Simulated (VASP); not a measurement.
# Rh (P6_3/mmc) in VASP: elastic constants with LDA

Aim: the elastic constants of Rh with LDA.

Program: VASP 6.6.1. These are calculated values, not measurements. Logs are shortened: lines on timing, memory, paths and dates and some standing lists are left out, and cuts for length are marked.

### 1 The cell of the first run

The structure is hexagonal, space group P6_3/mmc (No. 194). The conventional cell has a = 2.591 Å, b = 2.591 Å, c = 4.186 Å, α = 90.00°, β = 90.00°, γ = 120.00°. Within 3.4 Å of Rh (site symmetry -6m2) lie 12 Rh at 2.57 to 2.59 Å.

This isn't the form of Rh at room conditions, which is fcc.

### 2 Elastic constants, LDA

INCAR reads:

```
SYSTEM = Rh
ALGO     = Normal         ! electronic algorithm
EDIFF    = 1E-8           ! SCF threshold, eV
ENCUT    = 500            ! plane-wave cutoff, eV
GGA      = CA             ! functional
GGA_COMPAT= .False.      
IBRION   = 6              ! ionic algorithm
ISIF     = 3              ! what is computed and relaxed
ISMEAR   = -1             ! smearing method
LASPH    = .True.         ! aspherical terms in the spheres
LCHARG   = .False.        ! write CHGCAR
LREAL    = .False.        ! projectors in reciprocal space
LWAVE    = .False.        ! write WAVECAR
NELM     = 120            ! most SCF steps
NFREE    = 2            
NSW      = 1              ! ionic steps
POTIM    = 0.015          ! step
PREC     = Accurate       ! precision mode
SIGMA    = 0.15           ! smearing width, eV
```

KPOINTS reads:

```
k-points
0
Gamma
  18 18 10
  0 0 0
```

POSCAR reads:

```
Rh
1.0
    2.5908532347      0.0000000000      0.0000000000
   -1.2954266174      2.2437447187      0.0000000000
    0.0000000000      0.0000000000      4.1862518594
Rh
2
Direct
    0.6666666667      0.3333333333      0.7500000000
    0.3333333333      0.6666666667      0.2500000000
```

Potentials or basis: VASP PAW LDA potentials, release 64 (Rh_pv).

Command:

```sh
> cat potpaw_LDA.64/Rh_pv/POTCAR > POTCAR
> mpirun -np 1 vasp_std > vasp.out
```

OUTCAR:

```text
SYSTEM = Rh
   EDIFF = 1E-8
   ENCUT = 500
   GGA = CA
   IBRION = 6
   ISIF = 3
   ISMEAR = -1
   LASPH = .True.
   LREAL = .False.
   NELM = 120
   NFREE = 2
   NSW = 1
   POTIM = 0.015
   PREC = Accurate

 ion  position               nearest neighbor table
   1  0.667  0.333  0.750-   2 2.57   2 2.57   2 2.57   2 2.57   2 2.57   2 2.57
   2  0.333  0.667  0.250-   1 2.57   1 2.57   1 2.57   1 2.57   1 2.57   1 2.57

  LATTYP: Found a hexagonal cell.
 ALAT       =     2.5908532347
 C/A-ratio  =     1.6157811656

  Lattice vectors:

 A1 = (   2.5908532347,   0.0000000000,   0.0000000000)
 A2 = (  -1.2954266174,   2.2437447187,   0.0000000000)
 A3 = (   0.0000000000,   0.0000000000,   4.1862518594)

Analysis of symmetry for initial positions (statically):
=====================================================================
 Subroutine PRICEL returns:
 Original cell was already a primitive cell.

 Routine SETGRP: Setting up the symmetry group for a
 hexagonal supercell.

 Subroutine GETGRP returns: Found 24 space group operations
 (whereof 12 operations were pure point group operations)
 out of a pool of 24 trial point group operations.

The static configuration has the point symmetry D_3d.
 The point group associated with its full space group is D_6h.

Analysis of symmetry for dynamics (positions and initial velocities):
=====================================================================
 Subroutine PRICEL returns:
 Original cell was already a primitive cell.

 Routine SETGRP: Setting up the symmetry group for a
 hexagonal supercell.

 Subroutine GETGRP returns: Found 24 space group operations
 (whereof 12 operations were pure point group operations)
 out of a pool of 24 trial point group operations.

The dynamic configuration has the point symmetry D_3d.
 The point group associated with its full space group is D_6h.

 Subroutine INISYM returns: Found 24 space group operations
 (whereof 12 operations are pure point group operations),
 and found     1 'primitive' translations

----------------------------------------------------------------------------------------

                                     Primitive cell

  volume of cell :      24.3356

  direct lattice vectors                    reciprocal lattice vectors
     2.590853235  0.000000000  0.000000000     0.385973233  0.222841750  0.000000000
    -1.295426617  2.243744719  0.000000000     0.000000000  0.445683500  0.000000000
     0.000000000  0.000000000  4.186251859     0.000000000  0.000000000  0.238877171

  length of vectors
     2.590853235  2.590853235  4.186251859     0.445683500  0.445683500  0.238877171

  position of ions in fractional coordinates (direct lattice)
     0.666666667  0.333333333  0.750000000
     0.333333333  0.666666667  0.250000000

  ion indices of the primitive-cell ions
   primitive index   ion index
                 1           1
                 2           2

----------------------------------------------------------------------------------------

 KPOINTS: k-points

Automatic generation of k-mesh.
 Grid dimensions read from file:
 generate k-points for:   18   18   10

 Generating k-lattice:

[... 97 lines left out ...]
 NGX is ok and might be reduce to    20
   NGX =  9   NGY =  9   NGZ = 15

--------------------------------------- Ionic step        1  -------------------------------------------

 number of electron      30.0000003 magnetization

 Free energy of the ion-electron system (eV)
  ---------------------------------------------------
  ext. energy  EPLUGINS =         0.00000000
  ---------------------------------------------------
  free energy    TOTEN  =       -17.15326258 eV

  energy without entropy =      -16.95774448  energy(sigma->0) =      -17.05550353

------------------------ aborting loop because EDIFF is reached ----------------------------------------

  FORCE on cell =-STRESS in cart. coord.  units (eV):
  Direction    XX          YY          ZZ          XY          YZ          ZX
  --------------------------------------------------------------------------------------
  -------------------------------------------------------------------------------------
  Total        5.5169668      5.5169668      5.5230210     -0.0000000     -0.0000000     -0.0000000
  in kB      363.2196594    363.2196594    363.6182476     -0.0000000     -0.0000000     -0.0000000
  external PRESSURE =     363.3525221 kB  Pullay stress =       0.0000000 kB
[... 89 lines left out ...]
  FREE ENERGIE OF THE ION-ELECTRON SYSTEM (eV)
  ---------------------------------------------------
  free  energy   TOTEN  =       -17.0565775662 eV

  energy  without entropy=      -16.8657991641  energy(sigma->0) =      -16.96118837

[... ionic steps 4 to 14 ...]

--------------------------------------- Ionic step       15  -------------------------------------------

 number of electron      30.0000001 magnetization

------------------------ aborting loop because EDIFF is reached ----------------------------------------
[... 67 lines left out ...]
--------------------------------------- Ionic step       17  -------------------------------------------

 number of electron      30.0000005 magnetization

 Free energy of the ion-electron system (eV)
  ---------------------------------------------------
  ext. energy  EPLUGINS =         0.00000000
  ---------------------------------------------------
  free energy    TOTEN  =       -17.15102716 eV

  energy without entropy =      -16.95551364  energy(sigma->0) =      -17.05327040

 E-fermi :  14.2275     XC(G=0): -15.1405

 val. band max:       14.2265771322   @ k =   0.3889   0.2222   0.3000
 cond. band min:      14.2278193526   @ k =   0.3889   0.0000   0.2000
 fundamental gap:      0.0012422204
 Fermi energy:        14.2275486234

 k-point     1 :       0.0000    0.0000    0.0000
  band No.  band energies     occupation
      1     -33.3879      2.00000
      2     -32.3857      2.00000
      3     -32.3857      2.00000
      4     -32.2287      2.00000
      5     -32.2237      2.00000
      6     -32.2237      2.00000
[... 505 lines left out ...]
      6     -32.4277      2.00000
[... 11 lines left out ...]
     18      21.4805      0.00000
     19      25.5144      0.00000

 [... further k-points ...]
[... 5 lines left out ...]
  --------------------------------------------------------------------------------------
  -------------------------------------------------------------------------------------
  Total        5.5234360      5.5234360      5.5364212     -0.0000000     -0.0000000      0.0000000
  in kB      363.6455714    363.6455714    364.5004757     -0.0000000     -0.0000000      0.0000000
  external PRESSURE =     363.9305395 kB  Pullay stress =       0.0000000 kB
[... 17 lines left out ...]
  FREE ENERGIE OF THE ION-ELECTRON SYSTEM (eV)
  ---------------------------------------------------
  free  energy   TOTEN  =       -17.1510271570 eV

  energy  without entropy=      -16.9555136419  energy(sigma->0) =      -17.05327040

 INTERNAL STRAIN TENSORS FROM STRAINED CELLS
 ============================================

 INTERNAL STRAIN TENSOR FOR ION    1 for displacements in x,y,z  (eV/Angst):
          X           Y           Z          XY          YZ          ZX
  --------------------------------------------------------------------------------
  x    -0.00000     0.00000     0.00000     3.94751    -0.00000     0.00000
  y     3.95677    -3.94347    -0.00000    -0.00012     0.00001    -0.00006
  z     0.00000    -0.00000     0.00000     0.00000    -0.00129    -0.00000

 INTERNAL STRAIN TENSORS FROM DISPLACED ATOMS
 ============================================

 INTERNAL STRAIN TENSOR FOR ION    1 for displacements in x,y,z  (eV/Angst):
          X           Y           Z          XY          YZ          ZX
  --------------------------------------------------------------------------------
  x    -0.00000     0.00000    -0.00000     3.94532     0.00000     0.00000
  y     3.94532    -3.94532    -0.00000     0.00000     0.00000     0.00000
  z    -0.00000     0.00000    -0.00000    -0.00000     0.00000     0.00000

 INTERNAL STRAIN TENSOR FOR ION    2 for displacements in x,y,z  (eV/Angst):
          X           Y           Z          XY          YZ          ZX
  --------------------------------------------------------------------------------
  x     0.00000    -0.00000     0.00000    -3.94532     0.00000     0.00000
  y    -3.94532     3.94532     0.00000    -0.00000     0.00000     0.00000
  z     0.00000     0.00000     0.00000     0.00000     0.00000    -0.00000

 Eigenvectors and eigenvalues of the dynamical matrix
 ----------------------------------------------------

   1 f  =    9.716950 THz    61.053398 2PiTHz  324.122569 cm-1    40.186059 meV
             X         Y         Z           dx          dy          dz
      1.295427  0.747915  3.139689     0.000000    0.000000   -0.707107
     -0.000000  1.495830  1.046563     0.000000    0.000000    0.707107
[... 21 lines left out ...]
   6 f  =    0.000000 THz     0.000000 2PiTHz    0.000000 cm-1     0.000000 meV
             X         Y         Z           dx          dy          dz
      1.295427  0.747915  3.139689     0.000000   -0.000000    0.707107
     -0.000000  1.495830  1.046563     0.000000    0.000000    0.707107

--------------------------------------------------------------------------------------------------------

 ELASTIC MODULI CONTR FROM IONIC RELAXATION (kBar)
 Direction    XX          YY          ZZ          XY          YZ          ZX
 --------------------------------------------------------------------------------
 XX        -163.4509    163.4509      0.0000      0.0000      0.0000     -0.0000
 YY         163.4509   -163.4509     -0.0000      0.0000      0.0000      0.0000
 ZZ           0.0000     -0.0000     -0.0000      0.0000      0.0000      0.0000
 XY           0.0000      0.0000      0.0000   -163.4509      0.0000      0.0000
 YZ           0.0000      0.0000      0.0000      0.0000      0.0000      0.0000
 ZX          -0.0000      0.0000      0.0000      0.0000      0.0000     -0.0000
 --------------------------------------------------------------------------------

 TOTAL ELASTIC MODULI (kBar)
 Direction    XX          YY          ZZ          XY          YZ          ZX
 --------------------------------------------------------------------------------
 XX        7249.2436   2968.2215   3028.7778     -0.0000     -0.0000     -0.0000
 YY        2968.2215   7249.2436   3028.7778     -0.0000     -0.0000      0.0000
 ZZ        3028.7778   3028.7778   7521.3037     -0.0000      0.0000     -0.0000
 XY          -0.0000     -0.0000     -0.0000   2140.5111      0.0000     -0.0000
 YZ          -0.0000     -0.0000      0.0000      0.0000   1233.1869     -0.0000
 ZX          -0.0000      0.0000      0.0000     -0.0000     -0.0000   1233.1870
 --------------------------------------------------------------------------------
```

It took 63 min on 1 thread of AMD EPYC 9755, shared host; peak memory 0.64 GiB.

Results:

| Item | Value |
| --- | --- |
| Voigt bulk modulus | 482 GPa |
| Highest phonon frequency at Γ | 324 cm⁻¹ |

Phonon frequencies in cm⁻¹ (negative: imaginary):
```
              q point        frequencies
(0.000, 0.000, 0.000)  0 0 0 182 182 324
```

Elastic tensor in Voigt notation (GPa, in the Cartesian axes of the cell as first typed):
```
761 333 339   0   0   0
333 761 339   0   0   0
339 339 788   0   0   0
  0   0   0 123   0   0
  0   0   0   0 123   0
  0   0   0   0   0 214
```

Clamped-ion elastic tensor (GPa):
```
778 317 339   0   0   0
317 778 339   0   0   0
339 339 788   0   0   0
  0   0   0 123   0   0
  0   0   0   0 123   0
  0   0   0   0   0 230
```

Note on the elastic constants: the cell is under a pressure of 36.3 GPa, the mean of the first three numbers on OUTCAR's first "in kB" line. VASP's IBRION = 6 tables leave the pressure out of the nine constants of the upper-left block (C11, C12, …, C33). This is a convention, and it matters only for a stressed cell: the moduli and the test of stability need the slopes of stress against strain, which include it. So 36.3 GPa was added to those nine, and the others, such as C44, are unchanged. That makes C11 761 GPa in place of 725, and the Voigt bulk modulus 482 GPa in place of 445. The table in the OUTCAR excerpt is as VASP printed it.

Caveat: the cell is under stress, which shifts elastic constants.
